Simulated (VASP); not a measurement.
A run of VASP 6.6.1 is set up as follows.

INCAR

```
SYSTEM = Pt
ALGO = Normal
EDIFF = 1E-6
ENCUT = 500
GGA = PE
GGA_COMPAT = .FALSE.
ISIF = 2
ISMEAR = 0
IVDW = 12
LASPH = .TRUE.
LCHARG = .FALSE.
LREAL = .FALSE.
LWAVE = .FALSE.
NBANDS = 11
NELM = 120
PREC = Accurate
SIGMA = 0.1
```

KPOINTS

```
k-points
0
G
  8 8 8
  0 0 0
```

The input POSCAR:

```
Pt
1.0
   -1.5570610896      1.5570610896      1.5570610896
    1.5570610896     -1.5570610896      1.5570610896
    1.5570610896      1.5570610896     -1.5570610896
Pt
1
Direct
    0.0000000000      0.0000000000      0.0000000000
```

Potentials or basis: VASP PAW PBE potentials, release 64 (Pt).

Command:

```sh
$ cat potpaw_PBE.64/Pt/POTCAR > POTCAR
$ mpirun -np 1 vasp_std > vasp.out
```

Predict the band gap on the k mesh.

zero (bands 5 and 6 overlap by 2.15 eV).

What does it give for the pressure?

5.3 GPa.

Caveat: the cell stands under pressure; spin-orbit coupling is left out, which moves the levels of the heavy elements.

The PBE+D3(BJ) single point behind this took 6.5 s of wall time on one MPI rank of Intel Xeon (Emerald Rapids). The host was shared, so the time is rough.
